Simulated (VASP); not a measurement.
# Os (Im-3m) in VASP: further runs

The runs below take Os through single point, with r2SCAN.

All numbers are computed with VASP 6.6.1; they aren't measurements. Logs are shortened: lines on timing, memory, paths and dates and some standing lists are left out, and cuts for length are marked.

## Step 1: The cell of the first run

Symmetry: Im-3m, No. 229, cubic system. The conventional cell has a = 3.071 Å, b = 3.071 Å, c = 3.071 Å, α = 90.00°, β = 90.00°, γ = 90.00°. Within 3.5 Å of Os (site symmetry m-3m) lie 14 Os at 2.66 to 3.07 Å.

This isn't the form of Os at room conditions, which is hcp.

## Step 2: Single point, r2SCAN

POSCAR

```
Os
1.0
   -1.5356926492      1.5356926492      1.5356926492
    1.5356926492     -1.5356926492      1.5356926492
    1.5356926492      1.5356926492     -1.5356926492
Os
1
Direct
    0.0000000000      0.0000000000      0.0000000000
```

INCAR.step1

```
PREC = Accurate ; ENCUT = 520
ISMEAR = -1 ; SIGMA = 0.1
LREAL = False ; LASPH = True
NELM = 80 ; NBANDS = 10
GGA = PE ; ALGO = Normal
EDIFF = 1E-4 ; LWAVE = True
LCHARG = False
```

INCAR.step2

```
PREC = Accurate ; ENCUT = 520
EDIFF = 1E-6 ; ISMEAR = -1
SIGMA = 0.1 ; LREAL = False
LASPH = True ; NELM = 80
ALGO = Normal ; ISIF = 2
LWAVE = False ; LCHARG = False
METAGGA = R2SCAN ; LMIXTAU = True
NBANDS = 10 ; ISTART = 1
```

KPOINTS

```
regular mesh
0
Gamma
  24 24 24
```

Potentials or basis: VASP PAW PBE potentials, release 64 (Os).

Started as:

```bash
> cat potpaw_PBE.64/Os/POTCAR > POTCAR
> cp INCAR.step1 INCAR
> mpirun -np 1 vasp_std > vasp.out
> cp INCAR.step2 INCAR
> mpirun -np 1 vasp_std > vasp.out
```

OUTCAR:

```text
PREC = Accurate
   ENCUT = 520
   EDIFF = 1E-6
   ISMEAR = -1
   LREAL = False
   LASPH = True
   NELM = 80
   ISIF = 2
   METAGGA = R2SCAN
   ISTART = 1

 ion  position               nearest neighbor table
   1  0.000  0.000  0.000-

  LATTYP: Found a body centered cubic cell.
 ALAT       =     3.0713852984

  Lattice vectors:

 A1 = (  -1.5356926492,   1.5356926492,   1.5356926492)
 A2 = (   1.5356926492,  -1.5356926492,   1.5356926492)
 A3 = (   1.5356926492,   1.5356926492,  -1.5356926492)

Analysis of symmetry for initial positions (statically):
=====================================================================
 Subroutine PRICEL returns:
 Original cell was already a primitive cell.

 Routine SETGRP: Setting up the symmetry group for a
 body centered cubic supercell.

 Subroutine GETGRP returns: Found 48 space group operations
 (whereof 48 operations were pure point group operations)
 out of a pool of 48 trial point group operations.

The static configuration has the point symmetry O_h .

Analysis of symmetry for dynamics (positions and initial velocities):
=====================================================================
 Subroutine PRICEL returns:
 Original cell was already a primitive cell.

 Routine SETGRP: Setting up the symmetry group for a
 body centered cubic supercell.

 Subroutine GETGRP returns: Found 48 space group operations
 (whereof 48 operations were pure point group operations)
 out of a pool of 48 trial point group operations.

The dynamic configuration has the point symmetry O_h .

 Subroutine INISYM returns: Found 48 space group operations
 (whereof 48 operations are pure point group operations),
 and found     1 'primitive' translations

----------------------------------------------------------------------------------------

                                     Primitive cell

  volume of cell :      14.4868

  direct lattice vectors                    reciprocal lattice vectors
    -1.535692649  1.535692649  1.535692649     0.000000000  0.325585982  0.325585982
     1.535692649 -1.535692649  1.535692649     0.325585982  0.000000000  0.325585982
     1.535692649  1.535692649 -1.535692649     0.325585982  0.325585982  0.000000000

  length of vectors
     2.659897693  2.659897693  2.659897693     0.460448112  0.460448112  0.460448112

  position of ions in fractional coordinates (direct lattice)
     0.000000000  0.000000000  0.000000000

  ion indices of the primitive-cell ions
   primitive index   ion index
                 1           1

----------------------------------------------------------------------------------------

 KPOINTS: regular mesh

Automatic generation of k-mesh.
 Grid dimensions read from file:
 generate k-points for:   24   24   24

 Generating k-lattice:

  Cartesian coordinates                     Fractional coordinates (reciprocal lattice)
     0.000000000  0.013566083  0.013566083     0.041666667  0.000000000  0.000000000
     0.013566083  0.000000000  0.013566083     0.000000000  0.041666667  0.000000000
     0.013566083  0.013566083  0.000000000     0.000000000  0.000000000  0.041666667

  Length of vectors
     0.019185338  0.019185338  0.019185338

  Shift w.r.t. Gamma in fractional coordinates (k-lattice)
     0.000000000  0.000000000  0.000000000

 Subroutine IBZKPT returns following result:
 ===========================================

 Found    413 irreducible k-points:

 Following reciprocal coordinates:
            Coordinates               Weight
  0.000000  0.000000  0.000000      1.000000
  0.041667  0.000000  0.000000     12.000000
  0.083333  0.000000  0.000000     12.000000
  0.125000  0.000000  0.000000     12.000000
  0.166667  0.000000  0.000000     12.000000
  0.208333  0.000000  0.000000     12.000000
[... 16 lines left out ...]
  0.416667  0.041667  0.000000     48.000000
  0.458333  0.041667 -0.000000     48.000000
 [... further k-points ...]
   k-points           NKPTS =    413   k-points in BZ     NKDIM =    413   number of bands    NBANDS=     10
   number of dos      NEDOS =    301   number of ions     NIONS =      1
   total plane-waves  NPLWV =   8000
   dimension x,y,z NGX =    20 NGY =   20 NGZ =   20
   dimension x,y,z NGXF=    40 NGYF=   40 NGZF=   40
   ions per type =               1
   NGX,Y,Z   is equivalent  to a cutoff of  12.50, 12.50, 12.50 a.u.
   NGXF,Y,Z  is equivalent  to a cutoff of  25.00, 25.00, 25.00 a.u.
 SYSTEM =  unknown system
   PREC   = accura    normal or accurate (medium, high low for compatibility)
   ISTART =      1    job   : 0-new  1-cont  2-samecut
   ICHARG =      0    charge: 1-file 2-atom 10-const
   ISPIN  =      1    spin polarized calculation?
   LNONCOLLINEAR =      F non collinear calculations
   LSORBIT =      F    spin-orbit coupling
   LASPH  =      T    aspherical Exc in radial PAW
   ENCUT  =  520.0 eV  38.22 Ry    6.18 a.u.   4.95  4.95  4.95*2*pi/ulx,y,z
   NELM   =     80;   NELMIN=  2; NELMDL=  0     # of ELM steps
   EDIFF  = 0.1E-05   stopping-criterion for ELM
   LREAL  =      F    real-space projection
   EDIFFG = 0.1E-04   stopping-criterion for IOM
   NSW    =      0    number of steps for IOM
   IBRION =     -1    ionic relax: 0-MD 1-quasi-New 2-CG
   NFREE  =      0    steps in history (QN), initial steepest desc. (CG)
   ISIF   =      2    stress and relaxation
   ISYM   =      2    0-nonsym 1-usesym 2-fastsym
   POTIM  = 0.5000    time-step for ionic-motion
   TEBEG  =    0.0;   TEEND  =   0.0 temperature during run
   PSTRESS=    0.0 pullay stress
   NELECT =       8.0000    total number of electrons
   NUPDOWN=      -1.0000    fix difference up-down
   EMIN   =  10.00;   EMAX   =-10.00  energy-range for DOS
   EFERMI =   0.00;   METHOD = LEGACY
   ISMEAR =    -1;   SIGMA  =   0.10  broadening in eV -4-tet -1-fermi 0-gaus
   EFERMI_NEDOS =   21; number of points for ismear=-14 and -15
   IALGO  =     38    algorithm
   IMIX   =      4    mixing-type and parameters
     AMIX     =   0.40;   BMIX     =  1.00
     AMIX_MAG =   1.60;   BMIX_MAG =  1.00
  volume/ion in A,a.u.               =      14.49        97.76
  Fermi-wavevector in a.u.,A,eV,Ry     =   1.343117  2.538123 24.544412  1.803963
  Thomas-Fermi vector in A             =   2.471217
   LORBIT       =      0    0 simple, 1 ext, 2 COOP (PROOUT), +10 PAW based schemes
   METAGGA = R2SCAN    functional components
   LHFCALC =     F    Hartree Fock is set to
   AEXX    =    0.0000 exact exchange contribution
   IVDW    =     0    specifies the selected vdW correction
   LEPSILON=     F    determine dielectric tensor
   LRPA    =     F    only Hartree local field effects (RPA)
 non-spin polarized calculation
  energy-cutoff  :      520.00
  volume of cell :       14.49
 maximum number of plane-waves:       403
   NGX =  9   NGY =  9   NGZ =  9

 number of electron       8.0000001 magnetization

 Free energy of the ion-electron system (eV)
  ---------------------------------------------------
  ext. energy  EPLUGINS =         0.00000000
  ---------------------------------------------------
  free energy    TOTEN  =       -52.09998699 eV

  energy without entropy =      -52.05829559  energy(sigma->0) =      -52.07914129

 E-fermi :   9.0728     XC(G=0): -15.1497

 val. band max:        9.0712140570   @ k =   0.1250   0.1250   0.0833
 cond. band min:       9.0731844197   @ k =   0.3750   0.0833   0.0833
 fundamental gap:      0.0019703627
 Fermi energy:         9.0727812122

 k-point     1 :       0.0000    0.0000    0.0000
  band No.  band energies     occupation
      1      -2.3668      2.00000
      2       5.5139      2.00000
      3       5.5139      2.00000
      4       5.5139      2.00000
      5       9.0246      1.23650
      6       9.0246      1.23649
      7      26.0869      0.00000
      8      26.0869      0.00000
      9      26.0869      0.00000
     10      38.4356      0.00000

 k-point     2 :       0.0417    0.0000    0.0000
  band No.  band energies     occupation
      1      -2.2795      2.00000
      2       5.4689      2.00000
      3       5.5096      2.00000
      4       5.5943      2.00000
      5       8.9576      1.51953
      6       9.0270      1.22491
      7      26.1489      0.00000
      8      26.2295      0.00000
      9      26.2442      0.00000
     10      37.3872      0.00000

 k-point     3 :       0.0833    0.0000    0.0000
  band No.  band energies     occupation
      1      -2.0222      2.00000
      2       5.3394      2.00000
      3       5.4906      2.00000
      4       5.8338      2.00000
      5       8.7846      1.89390
      6       9.0358      1.18306
      7      26.3102      0.00000
      8      26.6510      0.00000
      9      26.6638      0.00000
     10      35.7905      0.00000

 k-point     4 :       0.1250    0.0000    0.0000
  band No.  band energies     occupation
      1      -1.6105      2.00000
      2       5.1399      2.00000
      3       5.4428      2.00000
      4       6.2269      2.00000
      5       8.5763      1.98614
      6       9.0544      1.09189
      7      26.4860      0.00000
      8      27.1765      0.00000
      9      27.3339      0.00000
     10      34.4046      0.00000
[... 222 lines left out ...]
 k-point    22 :       0.3750    0.0417    0.0000
  band No.  band energies     occupation
      1       1.0814      2.00000
      2       3.5649      2.00000
      3       6.9838      2.00000
      4       8.8928      1.71619
      5       9.6263      0.00786
      6      11.3877      0.00000
      7      20.4358      0.00000
      8      22.9742      0.00000
      9      28.4798      0.00000
     10      35.2939      0.00000

 k-point    23 :       0.4167    0.0417    0.0000
  band No.  band energies     occupation
      1       1.0587      2.00000
      2       3.4472      2.00000
      3       7.7595      2.00000
      4       8.9486      1.55167
      5       9.7673      0.00192
      6      12.0627      0.00000
      7      19.2200      0.00000
      8      22.5076      0.00000
      9      27.4530      0.00000
     10      35.0092      0.00000

 k-point    24 :       0.4583    0.0417   -0.0000
  band No.  band energies     occupation
      1       1.0337      2.00000
      2       3.3873      2.00000
      3       8.3148      1.99898
      4       8.8738      1.75939
      5       9.8870      0.00058
      6      12.4483      0.00000
      7      18.5119      0.00000
      8      22.2671      0.00000
      9      26.8905      0.00000
     10      34.7035      0.00000

 [... further k-points ...]
[... 5 lines left out ...]
  --------------------------------------------------------------------------------------
  -------------------------------------------------------------------------------------
  Total        0.0992641      0.0992641      0.0992641      0.0000000      0.0000000     -0.0000000
  in kB       10.9781711     10.9781711     10.9781711      0.0000000      0.0000000     -0.0000000
  external PRESSURE =      10.9781711 kB  Pullay stress =       0.0000000 kB

 VOLUME and BASIS-vectors are now :
 -----------------------------------------------------------------------------
  energy-cutoff  :      520.00
  volume of cell :       14.49
      direct lattice vectors                 reciprocal lattice vectors
    -1.535692649  1.535692649  1.535692649     0.000000000  0.325585982  0.325585982
     1.535692649 -1.535692649  1.535692649     0.325585982  0.000000000  0.325585982
     1.535692649  1.535692649 -1.535692649     0.325585982  0.325585982  0.000000000

 POSITION                                       TOTAL-FORCE (eV/Angst)
 -----------------------------------------------------------------------------------
      0.00000      0.00000      0.00000         0.000000      0.000000      0.000000
 -----------------------------------------------------------------------------------
    total drift:                                0.000000      0.000000      0.000000

  FREE ENERGIE OF THE ION-ELECTRON SYSTEM (eV)
  ---------------------------------------------------
  free  energy   TOTEN  =       -52.0999869865 eV

  energy  without entropy=      -52.0582955890  energy(sigma->0) =      -52.07914129
```

Wall time 93 s (1 thread of Intel Xeon 8481C, shared host); peak memory 0.18 GiB.

What came out:

* Free energy: -52.1000 eV
* Pressure: 1.1 GPa
* Band gap on the k mesh: zero (bands 4 and 5 overlap by 4.77 eV)

Levels at points of the mesh, in eV from the Fermi level:
```csv
k point,band 1,band 2,band 3,band 4,band 5,band 6,band 7,band 8
"(0.00, 0.00, 0.00)",-11.44,-3.56,-3.56,-3.56,-0.05,-0.05,17.01,17.01
"(0.50, 0.00, 0.00)",-8.10,-5.71,-0.30,-0.21,0.61,3.26,9.40,13.07
"(0.50, 0.50, 0.50)",-7.65,-7.65,2.41,2.41,2.41,8.23,8.23,8.23
```

Caveat: the PAW data sets were made with another functional, which shifts forces and pressure a little; spin-orbit coupling is left out, which moves the levels of the heavy elements.

(Part 1 of 2 ends here.)
